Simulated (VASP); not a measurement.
GaP2:

```
Ga P
1.0
    -2.60766    2.60766    2.66467
     2.60766   -2.60766    2.66467
     2.60766    2.60766   -2.66467
Ga P
1 2
Direct
  0.00000 0.00000 0.00000
  0.50000 0.00000 0.50000
  0.00000 0.50000 0.50000
```

The cell was generated, and may not be a known phase.

```yaml
Program: VASP 6.6.1
Task: relaxation of cell and atoms
Functional: PBE
Potentials_or_basis: VASP PAW PBE potentials, release 64 (Ga_d, P)
Cutoff: 500 eV
k_mesh: 5 × 5 × 5
Occupations: gaussian, width 0.2 eV
Spin: no spin polarisation
```

At the start: pressure -8.0 GPa; volume 24.16 Å³/atom.

Question: Where does the relaxation end?

Answer: Over 6 steps the energy falls by 165.4 meV/atom and the volume is 19.75 Å³/atom (-18.2 %); space group I4/mmm (No. 139, to 0.1 Å) before and after.

Step by step:
```tsv
step	energy change (eV)	largest force (eV/Å)	pressure (GPa)	volume (Å³)
1	0.0000	0.0000	-7.97	72.48
2	-0.4609	0.0000	-1.30	60.54
3	-0.4746	0.0000	0.24	58.78
4	-0.4752	0.0000	0.63	58.38
5	-0.4895	0.0000	0.24	58.77
6	-0.4963	0.0000	-0.21	59.26
```

Final structure:
```cif
data_structure
_symmetry_space_group_name_H-M 'P 1'
_symmetry_Int_Tables_number 1
_cell_length_a 4.2616
_cell_length_b 4.2616
_cell_length_c 4.2616
_cell_angle_alpha 107.114
_cell_angle_beta 107.114
_cell_angle_gamma 114.297
_cell_volume 59.26
loop_
_atom_site_label
_atom_site_type_symbol
_atom_site_fract_x
_atom_site_fract_y
_atom_site_fract_z
_atom_site_occupancy
Ga1 Ga 0.00000 0.00000 0.00000 1
P1 P 0.50000 0.00000 0.50000 1
P2 P 0.00000 0.50000 0.50000 1
```

Caveat: the volume moved by over 15 % at a fixed basis, so the end points are rough; an odd number of electrons without spin polarisation forces a metal; a magnetic or distorted state may lie lower.

Time and hardware: the PBE cell relaxation behind this (3 atoms in its input) took 2.3 min of wall time on one MPI rank of Intel Xeon 8481C. Launch command: `mpirun -np 1 vasp_std > vasp.out`. The host was shared, so the time is rough.
